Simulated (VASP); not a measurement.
Write the native input for VASP 6.6.1 that does the following.

| Quantity | Value |
| --- | --- |
| Task | single point |
| Functional | r2SCAN |
| Potentials or basis | VASP PAW PBE potentials, release 64 (B_h, N_h) |
| Cutoff | 1460 eV |
| k mesh | 12 × 12 × 12 |
| Occupations | gaussian, width 0.05 eV |
| Spin | no spin polarisation |
| Dipole correction | no |
| Further INCAR settings | ALGO = Normal; EDIFF = 1e-06; NBANDS = 11 |

BN:

```
B N
1.0
     0.00000    1.81300    1.81300
     1.81300    0.00000    1.81300
     1.81300    1.81300    0.00000
B N
1 1
Direct
  0.00000 0.00000 0.00000
  0.72612 0.75796 0.75796
```

This cell differs from its parent crystal: all N atoms moved +0.050 Å, as atom 2 towards its neighbour atom 1 (B) at 1.570 Å.

The input as run:

POSCAR

```
BN
1.0
    0.0000000000      1.8130010000      1.8130010000
    1.8130010000      0.0000000000      1.8130010000
    1.8130010000      1.8130010000      0.0000000000
B N
1 1
Direct
    0.0000000000      0.0000000000      0.0000000000
    0.7261162458      0.7579612514      0.7579612514
```

INCAR.step1

```
  PREC = Accurate
  ENCUT = 1460
  ISMEAR = 0
  SIGMA = 0.05
  LREAL = F
  LASPH = T
  NELM = 120
  NBANDS = 11
  GGA = PE
  ALGO = Normal
  EDIFF = 1E-5
  LWAVE = T
  LCHARG = F
  GGA_COMPAT = F
```

INCAR.step2

```
  PREC = Accurate
  ENCUT = 1460
  EDIFF = 1E-6
  ISMEAR = 0
  SIGMA = 0.05
  LREAL = F
  LASPH = T
  NELM = 120
  ALGO = Normal
  ISIF = 2
  LWAVE = F
  LCHARG = F
  METAGGA = R2SCAN
  LMIXTAU = T
  NBANDS = 11
  ISTART = 1
  GGA_COMPAT = F
```

KPOINTS

```
regular mesh
0
Gamma
  12 12 12
```

Potentials or basis: VASP PAW PBE potentials, release 64 (B_h, N_h).

Run with:

```bash
$ cat potpaw_PBE.64/B_h/POTCAR potpaw_PBE.64/N_h/POTCAR > POTCAR
$ cp INCAR.step1 INCAR
$ mpirun -np 1 vasp_std > vasp.out
$ cp INCAR.step2 INCAR
$ mpirun -np 1 vasp_std > vasp.out
```

Results of the run:

- Pressure: -4.8 GPa
- Largest force: 1.322 eV/Å
- Band gap on the k mesh: 4.70 eV (least direct gap 9.03 eV)

Caveat: the cell differs from its parent crystal (all N atoms moved +0.050 Å, as atom 2 towards its neighbour atom 1 (B) at 1.570 Å); the cell stands under tension; the PAW data sets were made with another functional, which shifts forces and pressure a little.

Wall time 4.5 min on 1 thread of Intel(R) Xeon(R) Platinum 8175M CPU @ 2.50GHz (Skylake/Cascade Lake) (shared host), peak memory 0.25 GiB.
